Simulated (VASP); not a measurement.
# Be (P4/mmm) in VASP: a series of runs

Be is run at these levels: PBE; tasks: single point, relaxation of cell and atoms.

All numbers are computed with VASP 6.6.1; they aren't measurements. Logs are shortened: lines on timing, memory, paths and dates and some standing lists are left out, and cuts for length are marked.

### Step 1. The cell of the first run

The structure is tetragonal, space group P4/mmm (No. 123). The conventional cell has a = 1.723 Å, b = 1.723 Å, c = 1.932 Å, α = 90.00°, β = 90.00°, γ = 90.00°. Within 2.3 Å of Be (site symmetry 4/mmm) lie 6 Be at 1.72 to 1.93 Å.

The cell was generated, and may not be a known phase.

### Step 2. Single point, PBE

Input file INCAR:

```
SYSTEM = Be
PREC     = Accurate       ! precision mode
ENCUT    = 520            ! plane-wave cutoff, eV
EDIFF    = 1E-6           ! SCF threshold, eV
ISMEAR   = 0              ! smearing method
SIGMA    = 0.1            ! smearing width, eV
LREAL    = .FALSE.        ! projectors in reciprocal space
LASPH    = .TRUE.         ! aspherical terms in the spheres
NELM     = 60             ! most SCF steps
ALGO     = Normal         ! electronic algorithm
ISIF     = 2              ! what is computed and relaxed
LWAVE    = .FALSE.        ! write WAVECAR
LCHARG   = .FALSE.        ! write CHGCAR
GGA      = PE             ! functional
NBANDS   = 7              ! bands
```

Input file KPOINTS:

```
regular mesh
0
G
  10 10 8
  0 0 0
```

Input file POSCAR:

```
Be
1.0
    1.7226643400      0.0000000000      0.0000000000
    0.0000000000      1.7226643400      0.0000000000
    0.0000000000      0.0000000000      1.9323479900
Be
1
Direct
    0.0000000000      0.0000000000      0.0000000000
```

Potentials or basis: VASP PAW PBE potentials, release 64 (Be).

Started as:

```bash
> cat potpaw_PBE.64/Be/POTCAR > POTCAR
> mpirun -np 1 vasp_std > vasp.out
```

OUTCAR:

```text
SYSTEM = Be
   PREC = Accurate
   ENCUT = 520
   EDIFF = 1E-6
   ISMEAR = 0
   LREAL = .FALSE.
   LASPH = .TRUE.
   NELM = 60
   ISIF = 2
   GGA = PE

 ion  position               nearest neighbor table
   1  0.000  0.000  0.000-

  LATTYP: Found a simple tetragonal cell.
 ALAT       =     1.7226643400
 C/A-ratio  =     1.1217205495

  Lattice vectors:

 A1 = (   1.7226643400,   0.0000000000,   0.0000000000)
 A2 = (   0.0000000000,   1.7226643400,   0.0000000000)
 A3 = (   0.0000000000,   0.0000000000,   1.9323479900)

Analysis of symmetry for initial positions (statically):
=====================================================================
 Subroutine PRICEL returns:
 Original cell was already a primitive cell.

 Routine SETGRP: Setting up the symmetry group for a
 simple tetragonal supercell.

 Subroutine GETGRP returns: Found 16 space group operations
 (whereof 16 operations were pure point group operations)
 out of a pool of 16 trial point group operations.

The static configuration has the point symmetry D_4h.

Analysis of symmetry for dynamics (positions and initial velocities):
=====================================================================
 Subroutine PRICEL returns:
 Original cell was already a primitive cell.

 Routine SETGRP: Setting up the symmetry group for a
 simple tetragonal supercell.

 Subroutine GETGRP returns: Found 16 space group operations
 (whereof 16 operations were pure point group operations)
 out of a pool of 16 trial point group operations.

The dynamic configuration has the point symmetry D_4h.

 Subroutine INISYM returns: Found 16 space group operations
 (whereof 16 operations are pure point group operations),
 and found     1 'primitive' translations

----------------------------------------------------------------------------------------

                                     Primitive cell

  volume of cell :       5.7344

  direct lattice vectors                    reciprocal lattice vectors
     1.722664340  0.000000000  0.000000000     0.580496140  0.000000000  0.000000000
     0.000000000  1.722664340  0.000000000     0.000000000  0.580496140  0.000000000
     0.000000000  0.000000000  1.932347990     0.000000000  0.000000000  0.517505131

  length of vectors
     1.722664340  1.722664340  1.932347990     0.580496140  0.580496140  0.517505131

  position of ions in fractional coordinates (direct lattice)
     0.000000000  0.000000000  0.000000000

  ion indices of the primitive-cell ions
   primitive index   ion index
                 1           1

[... 64 lines left out ...]
   ICHARG =      2    charge: 1-file 2-atom 10-const
   ISPIN  =      1    spin polarized calculation?
   LNONCOLLINEAR =      F non collinear calculations
   LSORBIT =      F    spin-orbit coupling
   LASPH  =      T    aspherical Exc in radial PAW
   ENCUT  =  520.0 eV  38.22 Ry    6.18 a.u.   3.20  3.20  3.59*2*pi/ulx,y,z
   NELM   =     60;   NELMIN=  2; NELMDL= -5     # of ELM steps
   EDIFF  = 0.1E-05   stopping-criterion for ELM
   LREAL  =      F    real-space projection
[... 7 lines left out ...]
   TEBEG  =    0.0;   TEEND  =   0.0 temperature during run
   PSTRESS=    0.0 pullay stress
   NELECT =       2.0000    total number of electrons
   NUPDOWN=      -1.0000    fix difference up-down
   EMIN   =  10.00;   EMAX   =-10.00  energy-range for DOS
   EFERMI =   0.00;   METHOD = LEGACY
   ISMEAR =     0;   SIGMA  =   0.10  broadening in eV -4-tet -1-fermi 0-gaus
   EFERMI_NEDOS =   21; number of points for ismear=-14 and -15
   IALGO  =     38    algorithm
   IMIX   =      4    mixing-type and parameters
     AMIX     =   0.40;   BMIX     =  1.00
     AMIX_MAG =   1.60;   BMIX_MAG =  1.00
  volume/ion in A,a.u.               =       5.73        38.70
  Fermi-wavevector in a.u.,A,eV,Ry     =   1.152363  2.177650 18.067725  1.327940
  Thomas-Fermi vector in A             =   2.289014
   LORBIT       =      0    0 simple, 1 ext, 2 COOP (PROOUT), +10 PAW based schemes
   GGA     = PE    functional components
   LHFCALC =     F    Hartree Fock is set to
   AEXX    =    0.0000 exact exchange contribution
   IVDW    =     0    specifies the selected vdW correction
   LEPSILON=     F    determine dielectric tensor
   LRPA    =     F    only Hartree local field effects (RPA)
 non-spin polarized calculation
 Gauss-broadening in eV      SIGMA  =   0.10
  energy-cutoff  :      520.00
  volume of cell :        5.73
 maximum number of plane-waves:       168
 NGX is ok and might be reduce to    14

 number of electron       2.0000000 magnetization

 Free energy of the ion-electron system (eV)
  ---------------------------------------------------
  ext. energy  EPLUGINS =         0.00000000
  ---------------------------------------------------
  free energy    TOTEN  =        -1.71723336 eV

  energy without entropy =       -1.71637380  energy(sigma->0) =       -1.71680358

 E-fermi :  10.4414     XC(G=0): -11.6886

 val. band max:       10.3861759574   @ k =   0.5000   0.4000   0.1250
 cond. band min:      10.5948691340   @ k =   0.4000   0.2000   0.5000
 fundamental gap:      0.2086931766
 Fermi energy:        10.4414464813

 k-point     1 :       0.0000    0.0000    0.0000
  band No.  band energies     occupation
      1      -3.0442      2.00000
      2      25.0178      0.00000
      3      33.4876      0.00000
      4      33.6197      0.00000
      5      33.6197      0.00000
      6      40.3073      0.00000
      7      54.7469      0.00000
[... 221 lines left out ...]
 k-point    24 :       0.2000    0.0000    0.1250
  band No.  band energies     occupation
      1      -1.3321      2.00000
      2      19.9958      0.00000
      3      25.5299      0.00000
      4      35.7608      0.00000
      5      41.0999      0.00000
      6      47.3202      0.00000
      7      53.9303      0.00000

 [... further k-points ...]
[... 5 lines left out ...]
  --------------------------------------------------------------------------------------
  -------------------------------------------------------------------------------------
  Total        4.2909900      4.2909900      3.6133379      0.0000000      0.0000000     -0.0000000
  in kB     1198.8957409   1198.8957409   1009.5608294      0.0000000      0.0000000     -0.0000000
  external PRESSURE =    1135.7841037 kB  Pullay stress =       0.0000000 kB

 VOLUME and BASIS-vectors are now :
 -----------------------------------------------------------------------------
  energy-cutoff  :      520.00
  volume of cell :        5.73
      direct lattice vectors                 reciprocal lattice vectors
     1.722664340  0.000000000  0.000000000     0.580496140  0.000000000  0.000000000
     0.000000000  1.722664340  0.000000000     0.000000000  0.580496140  0.000000000
     0.000000000  0.000000000  1.932347990     0.000000000  0.000000000  0.517505131

 POSITION                                       TOTAL-FORCE (eV/Angst)
 -----------------------------------------------------------------------------------
      0.00000      0.00000      0.00000         0.000000      0.000000      0.000000
 -----------------------------------------------------------------------------------
    total drift:                               -0.000000      0.000000      0.000000

  FREE ENERGIE OF THE ION-ELECTRON SYSTEM (eV)
  ---------------------------------------------------
  free  energy   TOTEN  =        -1.7172333559 eV

  energy  without entropy=       -1.7163737973  energy(sigma->0) =       -1.71680358
```

Wall time 2.3 s (1 thread of AMD EPYC 7R13 (Zen 3), shared host); peak memory 0.07 GiB.

Results:

| Item | Value |
| --- | --- |
| Free energy | -1.7172 eV |
| Pressure | 113.6 GPa |
| Band gap on the k mesh | zero (bands 1 and 2 overlap by 9.71 eV) |

Caveat: the k points lie up to 0.41 Å⁻¹ apart, too coarse for converged energies and pressures of a metal.

### Step 3. Relaxation of cell and atoms, PBE

Input file INCAR:

```
SYSTEM = Be
ALGO = Fast
EDIFF = 1E-6
EDIFFG = -0.04
ENCUT = 600
GGA = PE
IBRION = 2
ISIF = 3
ISMEAR = 0
LASPH = .TRUE.
LCHARG = .FALSE.
LREAL = .FALSE.
LWAVE = .FALSE.
NELM = 100
NSW = 90
PREC = Accurate
SIGMA = 0.1
```

Input file KPOINTS:

```
k-points
0
G
  10 10 8
  0 0 0
```

POSCAR is that of step 2.

Potentials or basis: VASP PAW PBE potentials, release 64 (Be).

Started as:

```bash
> cat potpaw_PBE.64/Be/POTCAR > POTCAR
> mpirun -np 1 vasp_std > vasp.out
```

Wall time 11 s (1 thread of AMD EPYC 7R13 (Zen 3), shared host); peak memory 0.08 GiB.

The run converged. Its results:

| Property | Result |
| --- | --- |
| Free energy | -2.8311 eV |
| Relaxed volume | 10.75 Å³/atom |
| Relaxed cell | a = 2.028 Å, b = 2.028 Å, c = 2.615 Å, α = 90.00°, β = 90.00°, γ = 90.00° |
| Space group after relaxing (to 0.1 Å) | P4/mmm (No. 123) |
| Energy gained by relaxing | 1113.9 meV/atom |
| Ionic steps | 12 |
| Pressure after relaxing | -0.1 GPa |
| Band gap on the k mesh | zero (bands 1 and 2 overlap by 9.05 eV) |

Stress tensor (GPa, compression positive):
```
-0.21  0.00  0.00
 0.00 -0.21  0.00
 0.00  0.00  0.25
```

Step by step:
```csv
step,energy change (eV),largest force (eV/Å),pressure (GPa),volume (Å³)
1,0.0000,0.0000,113.58,5.73
2,-1.0459,0.0000,4.14,9.81
3,-1.0401,0.0000,-4.53,11.04
4,-1.0517,0.0000,0.14,10.31
5,-1.0514,0.0000,0.96,10.20
6,-1.0585,0.0000,0.59,10.24
7,-1.0876,0.0000,0.74,10.35
8,-1.1021,0.0000,4.18,10.48
9,-1.1118,0.0000,2.26,10.44
10,-1.1120,0.0000,2.01,10.44
11,-1.1133,0.0000,-1.13,10.93
12,-1.1139,0.0000,-0.06,10.75
```

Final structure:
```yaml
crystal:
  lattice:
    - [2.02763, 0.00000, 0.00000]
    - [0.00000, 2.02763, 0.00000]
    - [0.00000, 0.00000, 2.61484]
  atoms:
    - { symbol: Be, position: [0.00000, 0.00000, 0.00000] }
```

Levels at points of the mesh, in eV from the Fermi level:
```tsv
k point	band 1	band 2	band 3	band 4
(0.00, 0.00, 0.00)	-9.19	6.35	12.84	17.45
(0.50, 0.00, 0.00)	-3.87	0.25	11.95	19.11
(0.50, 0.50, 0.00)	2.49	2.49	8.62	10.78
(0.00, 0.00, 0.50)	-4.91	-4.53	18.84	18.84
(0.50, 0.00, 0.50)	-1.33	2.21	5.76	6.50
(0.50, 0.50, 0.50)	4.52	4.52	8.62	12.17
```

Caveat: the k points lie up to 0.31 Å⁻¹ apart in the final cell, too coarse for converged energies and pressures of a metal; the volume moved by over 15 % at a fixed basis, so the end points are rough.

The gap in the log of VASP goes by the Fermi energy; the results here count the filled bands.